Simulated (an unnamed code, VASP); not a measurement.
**Fe in VASP and in the unnamed code**

File INCAR:

```
SYSTEM = Fe
ALGO = Normal ; DIPOL = 0.5 0.5 0.500
EDIFF = 1E-7 ; ENCUT = 520
GGA = PE ; IDIPOL = 3
ISIF = 2 ; ISMEAR = -1
ISPIN = 2 ; LASPH = .True.
LCHARG = .False. ; LDIPOL = .True.
LMAXMIX = 4 ; LORBIT = 11
LREAL = .False. ; LWAVE = .False.
MAGMOM = 2.5 2.5 2.5 ; NBANDS = 23
NELM = 150 ; PREC = Accurate
SIGMA = 0.1
```

Contents of KPOINTS:

```
k-points
0
Gamma
  14 14 1
  0 0 0
```

File POSCAR:

```
Fe
1.0
    2.8313533356      0.0000000000      0.0000000000
    0.0000000000      2.8313533356      0.0000000000
    0.0000000000      0.0000000000     18.8314000000
Fe
3
Direct
    0.0000000000      0.0000000000      0.4248236102
    0.5000000000      0.5000000000      0.5000000000
    0.0000000000      0.0000000000      0.5751763898
```

Input for the unnamed code:

```yaml
crystal:
  lattice:
    - [2.8313533356, 0.0, 0.0]
    - [0.0, 2.8313533356, 0.0]
    - [0.0, 0.0, 18.8314]
  atoms:
    - { symbol: Fe, position: [0.0, 0.0, 0.4248236102], spin: 2.5 }
    - { symbol: Fe, position: [0.5, 0.5, 0.5], spin: 2.5 }
    - { symbol: Fe, position: [0.0, 0.0, 0.5751763898], spin: 2.5 }
magnetization:
  spin_polarized: true
kpoints:
  mp_grid: { grid: [14, 14, 1] }
scf:
  occupations: { method: fermi_dirac, width: 0.1 }
hamiltonian:
  xc: pbe
  pseudopotentials: { kind: all_electron, lapw: { basis_error: 0.001 } }
output:
  forces: true
  stress: true
  eigenvalues: true
  populations: true
  dos: { projected: true, de: 0.2, e_range: [-14, 8] }
efield:
  axis: 3
  amplitude: 0
  dipole_correction: true
```

Alike in both runs: task single point; functional PBE; k mesh 14 × 14 × 1; occupations fermi-dirac, width 0.1 eV; collinear spin.

```csv
,VASP,unnamed code
version,VASP 6.6.1,unnamed code
potentials or method,"VASP PAW PBE potentials, release 64 (Fe), cutoff 520 eV","all-electron LAPW, scalar-relativistic"
```

```tsv
	VASP	unnamed code	unnamed code less VASP
rms of the force components (eV/Å)	0.028	0.021	-0.0065
net moment per atom (μB)	2.79	2.80	+0.004
size of the moment on the site where the two differ most (μB)	2.93	2.97	+0.045
```

Site moments also hang on the region over which each program counts them. Atom by atom the forces differ by 0.006 eV/Å (rms over components). The unnamed code ran all-electron here, and VASP with PAW potentials.

Run times:

|  | VASP | unnamed code |
| --- | --- | --- |
| wall time | not given | 154 s |
| run on | 1 core | 2 threads |
| processor | Intel Xeon 6975P-C (Granite Rapids) | Arm Neoverse V1 |
| launch command | `mpirun -np 1 vasp_std > vasp.out` | `dft run input.yaml --threads 2 --pin off --max-ram 6144MiB --backend cpu --events-out ev --progress --plain --runs-dir out` |

Each run was timed once on a shared host, so it is rough. A run may also have computed things that aren't shown. The unnamed code was a development build. These times show the scale of the cost.
